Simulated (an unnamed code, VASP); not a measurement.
**GaAs: VASP beside the unnamed code**

```
Ga As
1.0
    -0.02159    2.83642    2.85801
     2.83642   -0.02159    2.85801
     2.81483    2.81483    0.00000
Ga As
1 1
Cartesian
  0.0000 0.0000 -0.0058
  1.4074 1.4074 1.4348
```

Change from the starting cell: strained cell.

Alike in both runs: functional PBEsol; k mesh 10 × 10 × 10; occupations gaussian, width 0.02 eV; no spin polarisation.

The unnamed code relaxed the structure, and its values are those at the end. VASP's run is a single point on that final structure, the one shown.

|  | VASP | unnamed code |
| --- | --- | --- |
| version | VASP 6.6.1 | unnamed code |
| potentials or method | VASP PAW PBE potentials, release 64 (Ga_d, As) | scalar-relativistic, plane waves, PAW |
| plane-wave cutoff (eV) | 500 | 600 |
| valence electrons in the cell | 18 | 28 |

The unnamed code gave:

| Quantity | Value |
| --- | --- |
| gap on the k mesh at the Fermi level (eV) | 0.24 |
| least direct gap on the mesh (eV) | 0.24 |
| pressure (GPa) | -1.0 |

**Question.** Estimate VASP's values.

**Answer.** gap on the k mesh at the Fermi level (eV): 0.25; least direct gap on the mesh (eV): 0.25; pressure (GPa): -0.8.

VASP's potentials were made for PBE, not for PBEsol, and the unnamed code warns of the same on its side. VASP's potentials hold 18 valence electrons a cell and the unnamed code's 28, so a difference there can come from the potentials and not from the codes. The unnamed code's warnings: stress scf threshold loose.

How long it took:

|  | VASP | unnamed code |
| --- | --- | --- |
| wall time | not given | 23 s |
| run on | 1 core | 4 threads |
| processor | Intel Xeon 8259CL | Arm Neoverse N1 |
| launch command | `mpirun -np 1 vasp_std > vasp.out` | `dft run input.yaml --threads 4 --pin off --max-ram 10240MiB --backend cpu --events-out ev --progress --plain --runs-dir out` |

Each time is that of a single run on a host shared with other jobs, which can slow it. The unnamed code's time covers its whole relaxation, of 2 steps. The unnamed code was a development build. These times show the scale of the cost.
